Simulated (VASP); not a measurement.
# Si12N16F (a cell with a defect) in VASP: a series of runs

Aim: see how the results for Si12N16F (a cell with a defect) move with the level of theory and the settings. Levels: LDA, PBE. Tasks: single point.

Everything below comes from runs of VASP 6.6.1. Logs are shortened: lines on timing, memory, paths and dates and some standing lists are left out, and cuts for length are marked.

## Step 1: The cell of the first run

The cell holds a defect, 29 atoms: a = 7.664 Å, b = 7.664 Å, c = 5.853 Å, α = 90.00°, β = 90.00°, γ = 120.00°.

## Step 2: Single point, LDA

The input, INCAR:

```
ALGO = Normal ; EDIFF = 1E-6
ENCUT = 520 ; GGA = CA
GGA_COMPAT = False ; ISIF = 2
ISMEAR = -1 ; LASPH = True
LCHARG = True ; LELF = True
LREAL = False ; LVHAR = True
LWAVE = False ; NBANDS = 88
NELECT = 136.0 ; NELM = 120
PREC = Accurate ; SIGMA = 0.01
```

The input, KPOINTS:

```
Automatic mesh
0
Gamma
  1 1 1
  0.25 0.25 0.25
```

The input, POSCAR:

```
Si12N16F
1.0
    7.6639217100      0.0000000000      0.0000000000
   -3.8319608600      6.6371509000      0.0000000000
    0.0000000000      0.0000000000      5.8525451500
Si N F
12 16 1
Direct
    0.2339091400      0.8276552700      0.3680758100
    0.4064126300      0.2331548000      0.1201508800
    0.8267604100      0.5940968100      0.1200028800
    0.1733341000      0.4069059500      0.3672254200
    0.5942838400      0.7675930200      0.3672701200
    0.7665848700      0.1733212000      0.1193252000
    0.2300829100      0.8265088900      0.8669608800
    0.4055153200      0.2316832200      0.6221062600
    0.8261911800      0.5948838800      0.6218389100
    0.1735121300      0.4013744200      0.8659955200
    0.5969069300      0.7712016400      0.8663538500
    0.7680596200      0.1739155300      0.6213879600
    0.3340159700      0.6674070400      0.3624423800
    0.6666991600      0.3336260900      0.1277863600
    0.9707389500      0.6720113400      0.3708475900
    0.2992663000      0.9712130000      0.1188810400
    0.6718008100      0.7013515000      0.1177738300
    0.3277944500      0.2989325300      0.3708395700
    0.0297226800      0.3295348700      0.1177600200
    0.7014986000      0.0292660500      0.3698236300
    0.3332910300      0.6662343400      0.8658861200
    0.6665874700      0.3335079700      0.6193242500
    0.9692391900      0.6533155800      0.8716530300
    0.3088983900      0.9709974800      0.6165399700
    0.6626640400      0.6924938300      0.6159368600
    0.3494254200      0.3186347800      0.8713896300
    0.0299290700      0.3401269100      0.6149236400
    0.6816460200      0.0303330100      0.8706662800
    0.0019113300      0.0059838900     -0.1933630700
```

Potentials or basis: VASP PAW LDA potentials, release 64 (Si, N, F).

On the command line:

```
cat potpaw_LDA.64/Si/POTCAR potpaw_LDA.64/N/POTCAR potpaw_LDA.64/F/POTCAR > POTCAR
mpirun -np 1 vasp_std > vasp.out
```

OUTCAR:

```text
EDIFF = 1E-6
   ENCUT = 520
   GGA = CA
   ISIF = 2
   ISMEAR = -1
   LASPH = True
   LREAL = False
   NELECT = 136.0
   NELM = 120
   PREC = Accurate

 ion  position               nearest neighbor table
   1  0.234  0.828  0.368-  24 1.74  16 1.74  13 1.74  15 1.76   7 2.92   7 2.93   5 3.02   4 3.02
                             2 3.07   8 3.07   3 3.08   9 3.09
   2  0.406  0.233  0.120-  26 1.74  14 1.74  16 1.75  18 1.75   8 2.91   8 2.94   6 3.02   3 3.02
                            10 3.06   1 3.07   4 3.07   7 3.09
   3  0.827  0.594  0.120-  23 1.74  14 1.74  17 1.75  15 1.75   9 2.92   9 2.94   2 3.02   6 3.02
                             5 3.07   7 3.07   1 3.08  11 3.09
   4  0.173  0.407  0.367-  27 1.73  19 1.74  13 1.74  18 1.75  10 2.92  10 2.93   1 3.02   5 3.02
                             2 3.07   6 3.07  12 3.08   8 3.10
   5  0.594  0.768  0.367-  25 1.74  13 1.74  17 1.74  20 1.75  11 2.92  11 2.93   1 3.02   4 3.02
                             3 3.07   6 3.07   9 3.08  12 3.09
   6  0.767  0.173  0.119-  28 1.74  14 1.74  20 1.75  19 1.76  12 2.91  12 2.94   2 3.02   3 3.02
                            11 3.06   5 3.07   4 3.07  10 3.09
   7  0.230  0.827  0.867-  24 1.75  16 1.76  23 1.76  21 1.76   1 2.92   1 2.93  11 3.05   9 3.05
                             8 3.05  10 3.06   3 3.07   2 3.09
   8  0.406  0.232  0.622-  26 1.74  22 1.75  24 1.75  18 1.76   2 2.91   2 2.94  12 3.02   9 3.03
                            10 3.03   7 3.05   1 3.07   4 3.10
   9  0.826  0.595  0.622-  23 1.75  22 1.75  25 1.75  15 1.75   3 2.92   3 2.94   8 3.03  12 3.03
[... 8 lines left out ...]
  14  0.667  0.334  0.128-   2 1.74   6 1.74   3 1.74
  15  0.971  0.672  0.371-   3 1.75   9 1.75   1 1.76
  16  0.299  0.971  0.119-   1 1.74   2 1.75   7 1.76
  17  0.672  0.701  0.118-   5 1.74   3 1.75  11 1.76
  18  0.328  0.299  0.371-   4 1.75   2 1.75   8 1.76
[... 8 lines left out ...]
  27  0.030  0.340  0.615-   4 1.73  10 1.75  12 1.76
  28  0.682  0.030  0.871-   6 1.74  12 1.75  11 1.75
  29  0.002  0.006  0.807-

  LATTYP: Found a hexagonal cell.
 ALAT       =     7.6639217100
 C/A-ratio  =     0.7636488695

  Lattice vectors:

 A1 = (   7.6639217100,   0.0000000000,   0.0000000000)
 A2 = (  -3.8319608600,   6.6371509000,   0.0000000000)
 A3 = (   0.0000000000,   0.0000000000,   5.8525451500)

Analysis of symmetry for initial positions (statically):
=====================================================================
 Subroutine PRICEL returns:
 Original cell was already a primitive cell.

 Routine SETGRP: Setting up the symmetry group for a
 hexagonal supercell.

 Subroutine GETGRP returns: Found  1 space group operations
 (whereof  1 operations were pure point group operations)
 out of a pool of 24 trial point group operations.

The static configuration has the point symmetry C_1 .

Analysis of symmetry for dynamics (positions and initial velocities):
=====================================================================
 Subroutine PRICEL returns:
 Original cell was already a primitive cell.

 Routine SETGRP: Setting up the symmetry group for a
 hexagonal supercell.

 Subroutine GETGRP returns: Found  1 space group operations
 (whereof  1 operations were pure point group operations)
 out of a pool of 24 trial point group operations.

The dynamic configuration has the point symmetry C_1 .

 Subroutine INISYM returns: Found  1 space group operations
 (whereof  1 operations are pure point group operations),
 and found     1 'primitive' translations

----------------------------------------------------------------------------------------

                                     Primitive cell

  volume of cell :     297.6991

  direct lattice vectors                    reciprocal lattice vectors
     7.663921710  0.000000000  0.000000000     0.130481500  0.075333529  0.000000000
    -3.831960860  6.637150900  0.000000000     0.000000000  0.150667058  0.000000000
     0.000000000  0.000000000  5.852545150     0.000000000  0.000000000  0.170865833

  length of vectors
     7.663921710  7.663921718  5.852545150     0.150667058  0.150667058  0.170865833

  position of ions in fractional coordinates (direct lattice)
     0.233909140  0.827655270  0.368075810
     0.406412630  0.233154800  0.120150880
     0.826760410  0.594096810  0.120002880
     0.173334100  0.406905950  0.367225420
     0.594283840  0.767593020  0.367270120
     0.766584870  0.173321200  0.119325200
[... 21 lines left out ...]
     0.681646020  0.030333010  0.870666280
     0.001911330  0.005983890  0.806636930

  ion indices of the primitive-cell ions
   primitive index   ion index
                 1           1
                 2           2
                 3           3
                 4           4
                 5           5
                 6           6
[... 21 lines left out ...]
                28          28
                29          29

----------------------------------------------------------------------------------------

 KPOINTS: Automatic mesh

Automatic generation of k-mesh.
 Grid dimensions read from file:
 generate k-points for:    1    1    1

 Generating k-lattice:

  Cartesian coordinates                     Fractional coordinates (reciprocal lattice)
     0.130481500  0.075333529  0.000000000     1.000000000 -0.000000000  0.000000000
     0.000000000  0.150667058  0.000000000     0.000000000  1.000000000  0.000000000
     0.000000000  0.000000000  0.170865833     0.000000000  0.000000000  1.000000000

  Length of vectors
     0.150667058  0.150667058  0.170865833

  Shift w.r.t. Gamma in fractional coordinates (k-lattice)
     0.250000000  0.250000000  0.250000000

 Subroutine IBZKPT returns following result:
 ===========================================

 Found      6 irreducible k-points:

 Following reciprocal coordinates:
            Coordinates               Weight
  0.250000  0.250000  0.250000      2.000000
 -0.250000  0.500000  0.250000      2.000000
  0.500000  0.250000  0.250000      2.000000
 -0.250000 -0.250000  0.250000      2.000000
  0.250000  0.500000  0.250000      2.000000
  0.500000 -0.250000  0.250000      2.000000
   k-points           NKPTS =      6   k-points in BZ     NKDIM =      6   number of bands    NBANDS=     88
   number of dos      NEDOS =    301   number of ions     NIONS =     29
   total plane-waves  NPLWV = 172800
   dimension x,y,z NGX =    60 NGY =   60 NGZ =   48
   dimension x,y,z NGXF=   120 NGYF=  120 NGZF=   96
   ions per type =              12  16   1
   NGX,Y,Z   is equivalent  to a cutoff of  13.02, 13.02, 13.63 a.u.
   NGXF,Y,Z  is equivalent  to a cutoff of  26.03, 26.03, 27.27 a.u.
 SYSTEM =  unknown system
   PREC   = accura    normal or accurate (medium, high low for compatibility)
   ISTART =      0    job   : 0-new  1-cont  2-samecut
   ICHARG =      2    charge: 1-file 2-atom 10-const
   ISPIN  =      1    spin polarized calculation?
   LNONCOLLINEAR =      F non collinear calculations
   LSORBIT =      F    spin-orbit coupling
   LASPH  =      T    aspherical Exc in radial PAW
   ENCUT  =  520.0 eV  38.22 Ry    6.18 a.u.  14.25 14.25 10.88*2*pi/ulx,y,z
   NELM   =    120;   NELMIN=  2; NELMDL= -5     # of ELM steps
   EDIFF  = 0.1E-05   stopping-criterion for ELM
   LREAL  =      F    real-space projection
   EDIFFG = 0.1E-04   stopping-criterion for IOM
   NSW    =      0    number of steps for IOM
   IBRION =     -1    ionic relax: 0-MD 1-quasi-New 2-CG
   NFREE  =      0    steps in history (QN), initial steepest desc. (CG)
   ISIF   =      2    stress and relaxation
   ISYM   =      2    0-nonsym 1-usesym 2-fastsym
   POTIM  = 0.5000    time-step for ionic-motion
   TEBEG  =    0.0;   TEEND  =   0.0 temperature during run
   PSTRESS=    0.0 pullay stress
   NELECT =     136.0000    total number of electrons
   NUPDOWN=      -1.0000    fix difference up-down
   EMIN   =  10.00;   EMAX   =-10.00  energy-range for DOS
   EFERMI =   0.00;   METHOD = LEGACY
   ISMEAR =    -1;   SIGMA  =   0.01  broadening in eV -4-tet -1-fermi 0-gaus
   EFERMI_NEDOS =   21; number of points for ismear=-14 and -15
   IALGO  =     38    algorithm
   IMIX   =      4    mixing-type and parameters
     AMIX     =   0.40;   BMIX     =  1.00
     AMIX_MAG =   1.60;   BMIX_MAG =  1.00
  volume/ion in A,a.u.               =      10.27        69.27
  Fermi-wavevector in a.u.,A,eV,Ry     =   1.260846  2.382653 21.629617  1.589732
  Thomas-Fermi vector in A             =   2.394335
   LORBIT       =      0    0 simple, 1 ext, 2 COOP (PROOUT), +10 PAW based schemes
   GGA     = CA    functional components
   LHFCALC =     F    Hartree Fock is set to
   AEXX    =    0.0000 exact exchange contribution
   IVDW    =     0    specifies the selected vdW correction
   LEPSILON=     F    determine dielectric tensor
   LRPA    =     F    only Hartree local field effects (RPA)
 non-spin polarized calculation
  energy-cutoff  :      520.00
  volume of cell :      297.70
 maximum number of plane-waves:      8005
 NGX is ok and might be reduce to    60
   NGX = 29   NGY = 29   NGZ = 21

 number of electron     136.0000003 magnetization

 Free energy of the ion-electron system (eV)
  ---------------------------------------------------
  ext. energy  EPLUGINS =         0.00000000
  ---------------------------------------------------
  free energy    TOTEN  =      -248.96380140 eV

  energy without entropy =     -248.96380140  energy(sigma->0) =     -248.96380140

 E-fermi :   6.7979     XC(G=0): -11.3447

 val. band max:        6.5111071969   @ k =  -0.2500   0.5000   0.2500
 cond. band min:      11.0901989798   @ k =   0.5000  -0.2500   0.2500
 fundamental gap:      4.5790917829
 Fermi energy:         6.7978754076

 k-point     1 :       0.2500    0.2500    0.2500
  band No.  band energies     occupation
      1     -12.5138      2.00000
      2     -10.9034      2.00000
      3     -10.4713      2.00000
      4     -10.2689      2.00000
      5      -9.6400      2.00000
      6      -9.3088      2.00000
[... 487 lines left out ...]
     79      12.6695      0.00000
     80      12.6828      0.00000
 [bands above 80 left out]

------------------------ aborting loop because EDIFF is reached ----------------------------------------

  FORCE on cell =-STRESS in cart. coord.  units (eV):
  Direction    XX          YY          ZZ          XY          YZ          ZX
  --------------------------------------------------------------------------------------
  -------------------------------------------------------------------------------------
  Total       -4.1052550     -4.2699879     -7.4824686     -0.3224421     -0.1367695     -0.1993842
  in kB      -22.0939413    -22.9805121    -40.2696598     -1.7353408     -0.7360754     -1.0730597
  external PRESSURE =     -28.4480377 kB  Pullay stress =       0.0000000 kB

 VOLUME and BASIS-vectors are now :
 -----------------------------------------------------------------------------
  energy-cutoff  :      520.00
  volume of cell :      297.70
      direct lattice vectors                 reciprocal lattice vectors
     7.663921710  0.000000000  0.000000000     0.130481500  0.075333529  0.000000000
    -3.831960860  6.637150900  0.000000000     0.000000000  0.150667058  0.000000000
     0.000000000  0.000000000  5.852545150     0.000000000  0.000000000  0.170865833

 POSITION                                       TOTAL-FORCE (eV/Angst)
 -----------------------------------------------------------------------------------
     -1.37888      5.49327      2.15418        -0.078076     -0.127929      0.027690
      2.22127      1.54748      0.70319         0.010752      0.095608     -0.020765
      4.05967      3.94311      0.70232         0.004917     -0.038796     -0.004168
     -0.23083      2.70070      2.14920        -0.000773      0.048054     -0.004191
      1.61316      5.09463      2.14946         0.017240     -0.095282      0.028464
      5.21089      1.15036      0.69836         0.063293      0.113441     -0.031222
[... 21 lines left out ...]
      5.10785      0.20132      5.09561         0.107118      0.108223      0.010081
     -0.00828      0.03972      4.72088        -0.002874     -0.003472      0.038625
 -----------------------------------------------------------------------------------
    total drift:                                0.000125     -0.000110      0.000147

  FREE ENERGIE OF THE ION-ELECTRON SYSTEM (eV)
  ---------------------------------------------------
  free  energy   TOTEN  =      -248.9638014032 eV

  energy  without entropy=     -248.9638014032  energy(sigma->0) =     -248.96380140
```

Wall time 3.7 min (1 thread of Intel Xeon (Emerald Rapids), shared host); peak memory 0.38 GiB.

Results:

```
Free energy   : -248.9638 eV
Largest force : 0.197 eV/Å
```

Forces in eV/Å, atoms in the order of the input:
```
Si  -0.078 -0.128  0.028
Si   0.011  0.096 -0.021
Si   0.005 -0.039 -0.004
Si  -0.001  0.048 -0.004
Si   0.017 -0.095  0.028
Si   0.063  0.113 -0.031
Si  -0.094 -0.121  0.044
Si  -0.004  0.080 -0.023
Si   0.022 -0.061  0.014
Si  -0.033  0.059 -0.001
Si   0.018 -0.074  0.015
Si   0.078  0.107 -0.038
N   -0.023  0.000  0.088
N    0.017 -0.010 -0.104
N    0.086  0.051 -0.044
N    0.066 -0.073 -0.054
N   -0.055 -0.006  0.049
N    0.055  0.023 -0.033
N   -0.085 -0.055  0.019
N   -0.066  0.099  0.029
N   -0.034  0.004  0.090
N    0.015  0.012 -0.075
N    0.017  0.176 -0.088
N   -0.047 -0.110  0.001
N   -0.026  0.078 -0.011
N   -0.009 -0.130 -0.005
N   -0.020 -0.148  0.083
N    0.107  0.108  0.010
F   -0.003 -0.003  0.039
```

Levels at points of the mesh, in eV from the Fermi level:
| k point | band 64 | band 65 | band 66 | band 67 | band 68 | band 69 | band 70 | band 71 | band 72 | band 73 |
| --- | --- | --- | --- | --- | --- | --- | --- | --- | --- | --- |
| (0.25, 0.25, 0.25) | -1.02 | -0.81 | -0.72 | -0.41 | -0.36 | 4.32 | 4.59 | 4.84 | 4.96 | 5.05 |

Caveat: the cell carries a net charge on a neutralising background, which shifts energy and pressure; the cell is charged against a uniform background, so pressure and absolute levels hang on convention.

[end of part 1 of 2]
